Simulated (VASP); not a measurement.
## GaSb2: single point with PBE

GaSb2:

```
CELL_PARAMETERS angstrom
3.43625 0.00000 0.00000
-1.71812 2.97588 0.00000
0.00000 0.00000 23.91887
ATOMIC_POSITIONS crystal
Ga 0.00000 0.00000 0.00000
Ga 0.00000 0.00000 0.50000
Sb 0.33333 0.66667 0.91174
Sb 0.33333 0.66667 0.58826
Sb 0.66667 0.33333 0.08826
Sb 0.66667 0.33333 0.41174
```

The cell was generated, and may not be a known phase.

- Program: VASP 6.6.1
- Task: single point
- Functional: PBE
- Potentials or basis: VASP PAW PBE potentials, release 64 (Ga_d, Sb)
- Cutoff: 520 eV
- k mesh: 12 × 12 × 2
- Occupations: gaussian, width 0.1 eV
- Spin: no spin polarisation

```yaml
Pressure: 0.1 GPa
Largest_force: 0.022 eV/Å
Band_gap_on_the_k_mesh: zero (bands 23 and 24 overlap by 5.53 eV)
```

Forces on the atoms (eV/Å):
```
Ga   0.000  0.000  0.000
Ga   0.000  0.000  0.000
Sb   0.000  0.000 -0.022
Sb   0.000  0.000  0.022
Sb   0.000  0.000  0.022
Sb   0.000  0.000 -0.022
```

Stress tensor (GPa, compression positive):
```
0.03 0.00 0.00
0.00 0.03 0.00
0.00 0.00 0.11
```

Levels at points of the mesh, in eV from the Fermi level:
```tsv
k point	band 19	band 20	band 21	band 22	band 23	band 24	band 25	band 26
(0.00, 0.00, 0.00)	1.22	1.48	3.30	3.69	3.69	3.69	3.69	4.01
(0.50, 0.00, 0.00)	-2.36	-2.35	-1.94	-1.93	0.62	0.62	0.81	0.83
(0.00, 0.00, 0.50)	1.34	1.34	3.69	3.69	3.69	3.69	3.74	3.74
(0.50, 0.00, 0.50)	-2.35	-2.35	-1.94	-1.94	0.62	0.62	0.82	0.82
```

It took 3 min on 1 thread of AMD EPYC 9R45 96-Core Processor (Zen 5), on a shared host, peak memory 0.5 GiB.

Caveat: spin-orbit coupling is left out, which moves the levels of the heavy elements.
